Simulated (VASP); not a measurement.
Input of a VASP 6.6.1 run:

INCAR

```
PREC = Accurate
ENCUT = 600
EDIFF = 1E-6
ISMEAR = 1
SIGMA = 0.05
LREAL = F
LASPH = T
NELM = 120
ALGO = Normal
ISIF = 2
LWAVE = F
LCHARG = T
GGA = CA
LELF = T
LVHAR = T
NBANDS = 15
GGA_COMPAT = F
```

Contents of KPOINTS:

```
regular mesh
0
Gamma
  11 11 11
```

Contents of POSCAR:

```
TiC
1.0
    0.0000000000      2.1877151007      2.1877151007
    2.1877151007      0.0000000000      2.1877151007
    2.1877151007      2.1877151007      0.0000000000
Ti C
1 1
Direct
    0.0000000000      0.0000000000      0.0000000000
    0.5000000000      0.5000000000      0.5000000000
```

Potentials or basis: VASP PAW LDA potentials, release 64 (Ti_sv, C).

Launch:

```bash
$ cat potpaw_LDA.64/Ti_sv/POTCAR potpaw_LDA.64/C/POTCAR > POTCAR
$ mpirun -np 1 vasp_std > vasp.out
```

What does it give for the band gap on the k mesh?

Zero (bands 8 and 9 overlap by 1.02 eV).

What does it give for the pressure?

-18.7 GPa.

Caveat: the cell stands under tension.

Run time: the LDA single point behind this (2 atoms in its input) took 27 s (wall time) on one MPI rank of Intel Xeon 8481C. The host was shared with other jobs.
